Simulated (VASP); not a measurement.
# Fr2O (R-3m) in VASP: relaxation of shape and atoms at fixed volume with PBEsol

Aim: the relaxation of shape and atoms at fixed volume of Fr2O with PBEsol.

Everything below comes from runs of VASP 6.6.1. Logs are shortened: lines on timing, memory, paths and dates and some standing lists are left out, and cuts for length are marked.

## (1) The cell of the first run

The structure is trigonal, space group R-3m (No. 166). Conventional cell: a = 4.139 Å, b = 4.139 Å, c = 26.268 Å, α = 90.00°, β = 90.00°, γ = 120.00°. Within 3.8 Å of Fr (site symmetry 3m) lie 3 O at 2.87 Å. O (site symmetry -3m) has 6 Fr at 2.87 Å within 3.8 Å.

## (2) Relaxation of shape and atoms at fixed volume, PBEsol (43.30 Å³/atom)

INCAR

```
SYSTEM = Fr2O
ALGO = Normal
EDIFF = 1E-6
EDIFFG = -0.01
ENCUT = 600
GGA = PS
IBRION = 2
ISIF = 4
ISMEAR = 0
LASPH = .True.
LCHARG = .False.
LREAL = .False.
LWAVE = .False.
NELM = 100
NSW = 60
PREC = Accurate
SIGMA = 0.05
```

KPOINTS

```
k-points
0
Gamma
  8 8 8
  0 0 0
```

POSCAR

```
Fr2O
1.0
    2.0693715654      1.1947522303      8.7559000193
   -2.0693715654      1.1947522303      8.7559000193
    0.0000000000     -2.3895044607      8.7559000193
Fr O
2 1
Direct
    0.2730043242      0.2730043242      0.2730043242
    0.7269956758      0.7269956758      0.7269956758
    0.0000000000      0.0000000000      0.0000000000
```

Potentials or basis: VASP PAW PBE potentials, release 64 (Fr_sv, O).

Run with:

```console
$ cat potpaw_PBE.64/Fr_sv/POTCAR potpaw_PBE.64/O/POTCAR > POTCAR
$ mpirun -np 1 vasp_std > vasp.out
```

OUTCAR:

```text
SYSTEM = Fr2O
   EDIFF = 1E-6
   EDIFFG = -0.01
   ENCUT = 600
   GGA = PS
   IBRION = 2
   ISIF = 4
   ISMEAR = 0
   LASPH = .True.
   LREAL = .False.
   NELM = 100
   NSW = 60
   PREC = Accurate

 ion  position               nearest neighbor table
   1  0.273  0.273  0.273-
   2  0.727  0.727  0.727-
   3  0.000  0.000  0.000-

  LATTYP: Found a trigonal (rhomboedric) cell.
 ALAT       =     9.0760958961
 COS(alpha) =     0.8960298194

  Lattice vectors:

 A1 = (   2.0693715654,   1.1947522303,   8.7559000193)
 A2 = (  -2.0693715654,   1.1947522303,   8.7559000193)
 A3 = (   0.0000000000,  -2.3895044607,   8.7559000193)

Analysis of symmetry for initial positions (statically):
=====================================================================
 Subroutine PRICEL returns:
 Original cell was already a primitive cell.

 Routine SETGRP: Setting up the symmetry group for a
 trigonal (rhombohedral) supercell.

 Subroutine GETGRP returns: Found 12 space group operations
 (whereof 12 operations were pure point group operations)
 out of a pool of 12 trial point group operations.

The static configuration has the point symmetry D_3d.

Analysis of symmetry for dynamics (positions and initial velocities):
=====================================================================
 Subroutine PRICEL returns:
 Original cell was already a primitive cell.

 Routine SETGRP: Setting up the symmetry group for a
 trigonal (rhombohedral) supercell.

 Subroutine GETGRP returns: Found 12 space group operations
 (whereof 12 operations were pure point group operations)
 out of a pool of 12 trial point group operations.

The dynamic configuration has the point symmetry D_3d.

 Subroutine INISYM returns: Found 12 space group operations
 (whereof 12 operations are pure point group operations),
 and found     1 'primitive' translations

----------------------------------------------------------------------------------------

                                     Primitive cell

  volume of cell :     129.8878

  direct lattice vectors                    reciprocal lattice vectors
     2.069371565  1.194752230  8.755900019     0.241619247  0.139498937  0.038069568
    -2.069371565  1.194752230  8.755900019    -0.241619247  0.139498937  0.038069568
     0.000000000 -2.389504461  8.755900019     0.000000000 -0.278997875  0.038069568

  length of vectors
     9.076095896  9.076095896  9.076095896     0.281583214  0.281583214  0.281583214

  position of ions in fractional coordinates (direct lattice)
     0.273004324  0.273004324  0.273004324
     0.726995676  0.726995676  0.726995676
     0.000000000  0.000000000  0.000000000

  ion indices of the primitive-cell ions
   primitive index   ion index
                 1           1
                 2           2
                 3           3

----------------------------------------------------------------------------------------

 KPOINTS: k-points

Automatic generation of k-mesh.
 Grid dimensions read from file:
 generate k-points for:    8    8    8

 Generating k-lattice:

  Cartesian coordinates                     Fractional coordinates (reciprocal lattice)
     0.030202406  0.017437367  0.004758696     0.125000000 -0.000000000  0.000000000
    -0.030202406  0.017437367  0.004758696    -0.000000000  0.125000000  0.000000000
     0.000000000 -0.034874734  0.004758696     0.000000000  0.000000000  0.125000000

  Length of vectors
     0.035197902  0.035197902  0.035197902

  Shift w.r.t. Gamma in fractional coordinates (k-lattice)
     0.000000000  0.000000000  0.000000000

 Subroutine IBZKPT returns following result:
 ===========================================

 Found     65 irreducible k-points:

 Following reciprocal coordinates:
            Coordinates               Weight
  0.000000  0.000000  0.000000      1.000000
  0.125000 -0.000000 -0.000000      6.000000
  0.250000 -0.000000 -0.000000      6.000000
  0.375000  0.000000  0.000000      6.000000
  0.500000 -0.000000 -0.000000      3.000000
  0.125000  0.125000 -0.000000      6.000000
[... 16 lines left out ...]
  0.250000  0.125000  0.125000      6.000000
  0.375000  0.125000  0.125000      6.000000
 [... further k-points ...]
   k-points           NKPTS =     65   k-points in BZ     NKDIM =     65   number of bands    NBANDS=     16
   number of dos      NEDOS =    301   number of ions     NIONS =      3
   total plane-waves  NPLWV = 512000
   dimension x,y,z NGX =    80 NGY =   80 NGZ =   80
   dimension x,y,z NGXF=   160 NGYF=  160 NGZF=  160
   ions per type =               2   1
   NGX,Y,Z   is equivalent  to a cutoff of  14.65, 14.65, 14.65 a.u.
   NGXF,Y,Z  is equivalent  to a cutoff of  29.31, 29.31, 29.31 a.u.
 SYSTEM =  Fr2O
   PREC   = accura    normal or accurate (medium, high low for compatibility)
   ISTART =      0    job   : 0-new  1-cont  2-samecut
   ICHARG =      2    charge: 1-file 2-atom 10-const
   ISPIN  =      1    spin polarized calculation?
   LNONCOLLINEAR =      F non collinear calculations
   LSORBIT =      F    spin-orbit coupling
   LASPH  =      T    aspherical Exc in radial PAW
   ENCUT  =  600.0 eV  44.10 Ry    6.64 a.u.  18.13 18.13 18.13*2*pi/ulx,y,z
   NELM   =    100;   NELMIN=  2; NELMDL= -5     # of ELM steps
   EDIFF  = 0.1E-05   stopping-criterion for ELM
   LREAL  =      F    real-space projection
   EDIFFG = -.1E-01   stopping-criterion for IOM
   NSW    =     60    number of steps for IOM
   IBRION =      2    ionic relax: 0-MD 1-quasi-New 2-CG
   NFREE  =      1    steps in history (QN), initial steepest desc. (CG)
   ISIF   =      4    stress and relaxation
   ISYM   =      2    0-nonsym 1-usesym 2-fastsym
   POTIM  = 0.5000    time-step for ionic-motion
   TEBEG  =    0.0;   TEEND  =   0.0 temperature during run
   PSTRESS=    0.0 pullay stress
   NELECT =      24.0000    total number of electrons
   NUPDOWN=      -1.0000    fix difference up-down
   EMIN   =  10.00;   EMAX   =-10.00  energy-range for DOS
[... 5 lines left out ...]
     AMIX     =   0.40;   BMIX     =  1.00
     AMIX_MAG =   1.60;   BMIX_MAG =  1.00
  volume/ion in A,a.u.               =      43.30       292.18
  Fermi-wavevector in a.u.,A,eV,Ry     =   0.932443  1.762062 11.829594  0.869451
  Thomas-Fermi vector in A             =   2.059042
   LORBIT       =      0    0 simple, 1 ext, 2 COOP (PROOUT), +10 PAW based schemes
   GGA     = PS    functional components
   LHFCALC =     F    Hartree Fock is set to
   AEXX    =    0.0000 exact exchange contribution
   IVDW    =     0    specifies the selected vdW correction
   LEPSILON=     F    determine dielectric tensor
   LRPA    =     F    only Hartree local field effects (RPA)
 conjugate gradient relaxation of ions
 non-spin polarized calculation
 Gauss-broadening in eV      SIGMA  =   0.05
  energy-cutoff  :      600.00
  volume of cell :      129.89
 maximum number of plane-waves:      4356
 NGX is ok and might be reduce to    80
   NGX = 37   NGY = 37   NGZ = 37

--------------------------------------- Ionic step        1  -------------------------------------------

 number of electron      24.0000001 magnetization

 Free energy of the ion-electron system (eV)
  ---------------------------------------------------
  ext. energy  EPLUGINS =         0.00000000
  ---------------------------------------------------
  free energy    TOTEN  =        -9.92427343 eV

  energy without entropy =       -9.92427343  energy(sigma->0) =       -9.92427343

------------------------ aborting loop because EDIFF is reached ----------------------------------------

  FORCE on cell =-STRESS in cart. coord.  units (eV):
  Direction    XX          YY          ZZ          XY          YZ          ZX
  --------------------------------------------------------------------------------------
  -------------------------------------------------------------------------------------
  Total        0.1545424      0.1545424      0.0039801      0.0000000     -0.0000000      0.0000000
  in kB        1.9062943      1.9062943      0.0490943      0.0000000     -0.0000000      0.0000000
  external PRESSURE =       1.2872276 kB  Pullay stress =       0.0000000 kB

 VOLUME and BASIS-vectors are now :
 -----------------------------------------------------------------------------
  energy-cutoff  :      600.00
  volume of cell :      129.89
      direct lattice vectors                 reciprocal lattice vectors
     2.069371565  1.194752230  8.755900019     0.241619247  0.139498937  0.038069568
    -2.069371565  1.194752230  8.755900019    -0.241619247  0.139498937  0.038069568
     0.000000000 -2.389504461  8.755900019     0.000000000 -0.278997875  0.038069568
[... 186 lines left out ...]
 POSITION                                       TOTAL-FORCE (eV/Angst)
 -----------------------------------------------------------------------------------
     -0.00000     -0.00000      7.02305        -0.000000     -0.000000      0.005005
     -0.00000     -0.00000     18.79732         0.000000      0.000000     -0.005005
     -0.00000     -0.00000      0.00000         0.000000     -0.000000     -0.000000
 -----------------------------------------------------------------------------------
    total drift:                                0.000000     -0.000000      0.000000

  FREE ENERGIE OF THE ION-ELECTRON SYSTEM (eV)
  ---------------------------------------------------
  free  energy   TOTEN  =        -9.9264573530 eV

  energy  without entropy=       -9.9264573530  energy(sigma->0) =       -9.92645735

--------------------------------------- Ionic step        7  -------------------------------------------

 number of electron      24.0000001 magnetization

 Free energy of the ion-electron system (eV)
  ---------------------------------------------------
  ext. energy  EPLUGINS =         0.00000000
  ---------------------------------------------------
  free energy    TOTEN  =        -9.92645170 eV

  energy without entropy =       -9.92645170  energy(sigma->0) =       -9.92645170

 E-fermi :   1.4558     XC(G=0):  -7.4138

 val. band max:        1.2293038894   @ k =   0.5000  -0.0000  -0.0000
 cond. band min:       1.7117538124   @ k =   0.0000   0.0000   0.0000
 fundamental gap:      0.4824499229
 Fermi energy:         1.4558384541

 k-point     1 :       0.0000    0.0000    0.0000
  band No.  band energies     occupation
      1     -22.1087      2.00000
      2     -21.9434      2.00000
      3     -13.4280      2.00000
      4      -6.2260      2.00000
      5      -5.4804      2.00000
      6      -5.1592      2.00000
[... 8 lines left out ...]
     15       4.8751      0.00000
     16       6.8784      0.00000
[... 419 lines left out ...]
 k-point    24 :       0.3750    0.1250    0.1250
  band No.  band energies     occupation
      1     -22.0208      2.00000
      2     -21.9010      2.00000
      3     -13.4778      2.00000
      4      -6.3614      2.00000
      5      -6.0232      2.00000
      6      -5.6892      2.00000
[... 8 lines left out ...]
     15       5.1557      0.00000
     16       5.9249      0.00000

 [... further k-points ...]
[... 5 lines left out ...]
  --------------------------------------------------------------------------------------
  -------------------------------------------------------------------------------------
  Total       -0.1591281     -0.1591281     -0.1679022      0.0000000      0.0000000      0.0000000
  in kB       -1.9628589     -1.9628589     -2.0710881      0.0000000      0.0000000      0.0000000
  external PRESSURE =      -1.9989353 kB  Pullay stress =       0.0000000 kB

 VOLUME and BASIS-vectors are now :
 -----------------------------------------------------------------------------
  energy-cutoff  :      600.00
  volume of cell :      129.89
      direct lattice vectors                 reciprocal lattice vectors
     2.085233144  1.203909917  8.623201011     0.239781341  0.138437822  0.038655406
    -2.085233144  1.203909917  8.623201011    -0.239781341  0.138437822  0.038655406
    -0.000000000 -2.407819834  8.623201011     0.000000000 -0.276875644  0.038655406

 POSITION                                       TOTAL-FORCE (eV/Angst)
 -----------------------------------------------------------------------------------
     -0.00000     -0.00000      7.03939         0.000000      0.000000     -0.001232
     -0.00000     -0.00000     18.83021        -0.000000     -0.000000      0.001232
     -0.00000     -0.00000      0.00000        -0.000000      0.000000     -0.000000
 -----------------------------------------------------------------------------------
    total drift:                                0.000000      0.000000     -0.000000

  FREE ENERGIE OF THE ION-ELECTRON SYSTEM (eV)
  ---------------------------------------------------
  free  energy   TOTEN  =        -9.9264516989 eV

  energy  without entropy=       -9.9264516989  energy(sigma->0) =       -9.92645170

 reached required accuracy - stopping structural energy minimisation
```

Run time: 64 min. Hardware: 1 thread of AMD EPYC 9R14 (Zen 4), shared host; peak memory 1.2 GiB.

Results:

```
Free energy               : -9.9265 eV
Energy gained by relaxing : 0.7 meV/atom
Ionic steps               : 7
Pressure after relaxing   : -0.2 GPa
Band gap on the k mesh    : 0.48 eV (least direct gap 0.99 eV)
```

Step by step:
```
step  energy change (eV)  largest force (eV/Å)  pressure (GPa)  volume (Å³)
   1              0.0000                0.0521            0.13       129.89
   2             -0.0004                0.0468            0.08       129.89
   3             -0.0012                0.0331            0.00       129.89
   4             -0.0021                0.0054           -0.17       129.89
   5             -0.0007                0.0452           -0.46       129.89
   6             -0.0022                0.0050           -0.20       129.89
   7             -0.0022                0.0012           -0.20       129.89
```

Final structure:
```xyz
3
Lattice="2.0852 1.2039 8.6232 -2.0852 1.2039 8.6232 0.0000 -2.4078 8.6232" Properties=species:S:1:pos:R:3 pbc="T T T"
Fr    0.0000    0.0000    7.0394
Fr    0.0000    0.0000   18.8302
O     0.0000    0.0000    0.0000
```

Levels at points of the mesh, in eV from the valence-band top:
| k point | band 10 | band 11 | band 12 | band 13 | band 14 | band 15 |
| --- | --- | --- | --- | --- | --- | --- |
| (0.00, 0.00, 0.00) | -1.01 | -0.51 | -0.51 | 0.48 | 3.33 | 3.65 |
| (0.50, 0.00, 0.00) | -0.55 | -0.18 | 0.00 | 2.93 | 3.22 | 3.88 |
| (0.50, 0.50, 0.00) | -0.58 | -0.19 | -0.05 | 2.61 | 3.11 | 3.16 |
| (0.50, 0.50, 0.50) | -1.07 | -0.51 | -0.51 | 1.41 | 1.89 | 3.81 |

Caveat: the PAW data sets were made with another functional, which shifts forces and pressure a little; spin-orbit coupling is left out, which moves the levels of the heavy elements. A k mesh can miss the band edges.
